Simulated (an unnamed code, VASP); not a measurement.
**HfF5 in VASP and in the unnamed code**

```
CELL_PARAMETERS angstrom
4.27614 0.00000 0.00000
-2.13807 3.70325 0.00000
0.00000 0.00000 5.12632
ATOMIC_POSITIONS crystal
Hf 0.00000 0.00000 0.00000
F 0.33333 0.66667 0.50000
F 0.66667 0.33333 0.50000
F 0.50000 0.00000 0.00000
F 0.00000 0.50000 0.00000
F 0.50000 0.50000 0.00000
```

Alike in both runs: functional PBE; k mesh 12 × 12 × 8; occupations gaussian, width 0.1 eV; no spin polarisation.

The unnamed code relaxed the structure, and its values are those at the end. VASP's run is a single point on that final structure, the one shown.

|  | VASP | unnamed code |
| --- | --- | --- |
| version | VASP 6.6.1 | unnamed code |
| potentials or method | VASP PAW PBE potentials, release 64 (Hf_pv, F) | scalar-relativistic, plane waves, PAW |
| plane-wave cutoff (eV) | 520 | 420 |
| valence electrons in the cell | 45 | 61 |

The unnamed code gave:

```
gap on the k mesh at the Fermi level (eV) : none
pressure (GPa)                            : 0.0
```

Task: Which values does VASP return?

Result: gap on the k mesh at the Fermi level (eV): none; pressure (GPa): -1.7.

A gap of «none» marks a metal or a gap that the smearing closes. VASP's potentials hold 45 valence electrons a cell and the unnamed code's 61, so a difference there can come from the potentials and not from the codes.

Spin-orbit coupling is off throughout.

How long it took:

|  | VASP | unnamed code |
| --- | --- | --- |
| wall time | not given | 57 s |
| run on | 1 core | 1 thread |
| processor | Intel Xeon 8259CL | Intel Xeon Platinum 8259CL (Skylake/Cascade Lake) |
| launch command | `mpirun -np 1 vasp_std > vasp.out` | `dft run input.yaml --threads 1 --pin off --max-ram 2560MiB --backend cpu --events-out ev --progress --plain --runs-dir out` |

Each run was timed once on a shared host, so it is rough. The unnamed code's time covers its whole relaxation, of 3 steps. The unnamed code was a development build. These times show the scale of the cost.
